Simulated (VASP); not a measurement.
Write the native input for VASP 6.6.1 that does the following.

```
Task                   : single point
Functional             : PBE
Potentials or basis    : VASP PAW PBE potentials, release 64 (Zr_sv, O)
Cutoff                 : 520 eV
k mesh                 : 6 × 6 × 1
Occupations            : methfessel-paxton, width 0.001 eV
Spin                   : no spin polarisation
Dipole correction      : yes
Further INCAR settings : ALGO = Normal; EDIFF = 1e-06; NBANDS = 19; NELMDL = -8
```

The structure of ZrO2 lies in POSCAR:

```
ZrO2
1.0
    3.2661094420      0.0000000000      0.0000000000
   -1.6330547210      2.8285337483      0.0000000000
    0.0000000000      0.0000000000     29.2826701552
Zr O
1 2
Direct
    0.0000000000      0.0000000000      0.3073490208
    0.3333333333      0.6666666667      0.3399551025
    0.6666666667      0.3333333333      0.2747429391
```

The input as run:

INCAR

```
SYSTEM = ZrO2
  PREC = Accurate
  ENCUT = 520
  EDIFF = 1E-6
  ISMEAR = 1
  SIGMA = 0.001
  LREAL = .False.
  LASPH = .True.
  NELM = 120
  ALGO = Normal
  ISIF = 2
  LWAVE = .False.
  LCHARG = .True.
  LDIPOL = .True.
  IDIPOL = 3
  DIPOL = 0.5 0.5 0.307
  GGA = PE
  LELF = .True.
  LVHAR = .True.
  LVACPOTAV = .True.
  NBANDS = 19
  GGA_COMPAT = .False.
  NELMDL = -8
```

KPOINTS

```
Automatic mesh
0
Gamma
  6 6 1
  0 0 0
```

Potentials or basis: VASP PAW PBE potentials, release 64 (Zr_sv, O).

Command:

```console
$ cat potpaw_PBE.64/Zr_sv/POTCAR potpaw_PBE.64/O/POTCAR > POTCAR
$ mpirun -np 1 vasp_std > vasp.out
```

It gave:

The largest force is 0.256 eV/Å. The band gap on the k mesh is 4.46 eV (least direct gap 4.75 eV).

It used 81 s of CPU time on 1 thread of Intel Xeon 8481C, with other jobs on the host.
